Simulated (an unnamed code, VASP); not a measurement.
**Two plane-wave programs on Mg2CdS3**

INCAR

```
SYSTEM = Mg2CdS3
PREC = Accurate
ENCUT = 520
EDIFF = 1E-6
ISMEAR = 0
SIGMA = 0.1
LREAL = .FALSE.
LASPH = .TRUE.
NELM = 100
ALGO = Normal
ISIF = 2
LWAVE = .FALSE.
LCHARG = .FALSE.
GGA = PE
NBANDS = 26
```

File KPOINTS:

```
Automatic mesh
0
G
  6 6 2
  0 0 0
```

The input POSCAR:

```
Mg2CdS3
1.0
    3.9305976400      0.0000000000      0.0000000000
   -1.9652988200      3.4039974100      0.0000000000
    0.0000000000      0.0000000000      9.6279585900
Mg Cd S
2 1 3
Direct
    0.6666666700      0.3333333300      0.8333333300
    0.3333333300      0.6666666700      0.1666666700
    0.0000000000      0.0000000000      0.5000000000
    0.3333333300      0.6666666700      0.6666666700
    0.6666666700      0.3333333300      0.3333333300
    0.0000000000      0.0000000000      0.0000000000
```

Input for the unnamed code:

```yaml
crystal:
  lattice:
    - [3.93059764, 0.0, 0.0]
    - [-1.96529882, 3.40399741, 0.0]
    - [0.0, 0.0, 9.62795859]
  atoms:
    - { symbol: Mg, position: [0.66666667, 0.33333333, 0.83333333] }
    - { symbol: Mg, position: [0.33333333, 0.66666667, 0.16666667] }
    - { symbol: Cd, position: [0.0, 0.0, 0.5] }
    - { symbol: S, position: [0.33333333, 0.66666667, 0.66666667] }
    - { symbol: S, position: [0.66666667, 0.33333333, 0.33333333] }
    - { symbol: S, position: [0.0, 0.0, 0.0] }
basis:
  ecutwfc: 420
kpoints:
  mp_grid: { grid: [6, 6, 2] }
hamiltonian:
  xc: pbe
scf:
  occupations: { method: gaussian, width: 0.1 }
  lower_state_search: "off"
output:
  forces: true
  stress: true
  eigenvalues: true
```

Alike in both runs: task single point; functional PBE; k mesh 6 × 6 × 2; occupations gaussian, width 0.1 eV; no spin polarisation.

|  | VASP | unnamed code |
| --- | --- | --- |
| version | VASP 6.6.1 | unnamed code |
| potentials or method | VASP PAW PBE potentials, release 64 (Mg, Cd, S) | scalar-relativistic, plane waves, PAW |
| plane-wave cutoff (eV) | 520 | 420 |
| valence electrons in the cell | 34 | 58 |

The unnamed code gave:

```
gap on the k mesh at the Fermi level (eV)                     : 1.55
least direct gap on the mesh (eV)                             : 1.82
pressure (GPa)                                                : -6.9
traceless stress, the component that is largest in VASP (GPa) : -0.10
rms of the force components (eV/Å)                            : 0.165
```

Problem. Which values does VASP return?

Solution. gap on the k mesh at the Fermi level (eV): 1.54; least direct gap on the mesh (eV): 1.81; pressure (GPa): -6.9; traceless stress, the component that is largest in VASP (GPa): -0.10; rms of the force components (eV/Å): 0.178.

Atom by atom the forces differ by 0.013 eV/Å (rms over components). The functional is the same, so the differences come from potentials, cutoffs and numerics. VASP's potentials hold 34 valence electrons a cell and the unnamed code's 58, so a difference there can come from the potentials and not from the codes.

Run times:

|  | unnamed code | VASP |
| --- | --- | --- |
| wall time | 7.6 s | not given |
| run on | 1 thread | 1 core |
| processor | Intel Xeon at 2.5 GHz (Skylake/Cascade Lake) | virtual AMD Turin |
| launch command | `dft run input.yaml --threads 1 --pin off --max-ram 2560MiB --backend cpu --events-out ev --progress --plain --runs-dir out` | `mpirun -np 1 vasp_std > vasp.out` |

Each time is that of a single run on a shared host, so it is rough. A run may also have computed things that aren't shown. The unnamed code was a development build. These times show the scale of the cost.
